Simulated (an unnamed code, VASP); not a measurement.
## ZrH2Br: VASP beside the unnamed code

```
Zr H Br
1.0
     3.51747    0.00000    0.00000
    -1.75873    3.04621    0.00000
     0.00000    0.00000    9.86300
Zr H Br
2 4 2
Direct
  0.66667 0.33333 0.72236
  0.33333 0.66667 0.22236
  0.66667 0.33333 0.28483
  0.00000 0.00000 0.72622
  0.00000 0.00000 0.22622
  0.33333 0.66667 0.78483
  0.66667 0.33333 0.00765
  0.33333 0.66667 0.50765
```

Change from the starting cell: species swapped into the LiTiO2 type (P6_3mc, No. 186).

Alike in both runs: task relaxation of cell and atoms; functional PBE; k mesh 12 × 12 × 4; occupations gaussian, width 0.1 eV; no spin polarisation.

|  | VASP | unnamed code |
| --- | --- | --- |
| version | VASP 6.6.1 | unnamed code |
| potentials or method | VASP PAW PBE potentials, release 64 (Zr_sv, H, Br) | scalar-relativistic, plane waves, PAW |
| plane-wave cutoff (eV) | 600 | 420 |
| valence electrons in the cell | 42 | 42 |

|  | VASP | unnamed code | unnamed code less VASP |
| --- | --- | --- | --- |
| gap on the k mesh at the Fermi level, each at its own relaxed structure (eV) | none | none | - |
| relaxed volume (Å³/atom) | 13.23 | 13.22 | -0.007 |
| relaxed length of the cell vector where the two differ most in proportion (Å) | 3.509 | 3.507 | -0.0016 |

A gap of «none» marks a metal or a gap that the smearing closes.

Time and hardware:

- unnamed code: 42 s of wall time on 1 thread of an Intel Xeon 6975P-C (Granite Rapids), started by `dft run input.yaml --threads 1 --pin off --max-ram 2560MiB --backend cpu --events-out ev --progress --plain --runs-dir out`.

Each run was timed once on a host shared with other jobs, which can slow it. The unnamed code's time covers its whole relaxation, of 5 steps. The unnamed code was a development build. These times show the scale of the cost.
